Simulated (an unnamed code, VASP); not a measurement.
**Ta2N in VASP and in the unnamed code**

```
Ta N
1.0
     3.07862    0.00000    0.00000
    -1.53931    2.66616    0.00000
     0.00000    0.00000    4.82326
Ta N
2 1
Direct
  0.67228 0.34457 0.75456
  0.33895 0.67790 0.26204
  0.00000 0.00000 0.00000
```

Change from the starting cell: all Ta atoms moved -0.050 Å, as atom 1 towards its neighbour atom 2 (Ta) at 2.967 Å.

Alike in both runs: task single point; functional PBEsol; k mesh 18 × 18 × 10; occupations gaussian, width 0.15 eV; no spin polarisation.

```csv
,VASP,unnamed code
version,VASP 6.6.1,unnamed code
potentials or method,"VASP PAW PBE potentials, release 64 (Ta_pv, N)","scalar-relativistic, plane waves, PAW"
plane-wave cutoff (eV),520,420
valence electrons in the cell,27,31
```

|  | VASP | unnamed code | unnamed code less VASP |
| --- | --- | --- | --- |
| gap on the k mesh at the Fermi level (eV) | none | none | - |
| pressure (GPa) | 0.8 | 0.3 | -0.58 |
| traceless stress, the component that is largest in VASP (GPa) | 0.29 | 0.25 | -0.036 |
| rms of the force components (eV/Å) | 0.325 | 0.320 | -0.0050 |

VASP's potentials were made for PBE, not for PBEsol. Atom by atom the forces differ by 0.027 eV/Å (rms over components). A gap of «none» marks a metal or a gap that the smearing closes. The functional is the same, so the differences come from potentials, cutoffs and numerics. VASP's potentials hold 27 valence electrons a cell and the unnamed code's 31, so a difference there can come from the potentials and not from the codes.

Neither program's run includes spin-orbit coupling.

How long it took:

- unnamed code: 76 s of wall time on 1 thread of an Intel Xeon Platinum 8259CL (Skylake/Cascade Lake), started by `dft run input.yaml --threads 1 --pin off --max-ram 2560MiB --backend cpu --events-out ev --progress --plain --runs-dir out`.

Each time is that of a single run on a host shared with other jobs, which can slow it. A run may also have computed things that aren't shown. The unnamed code was a development build.
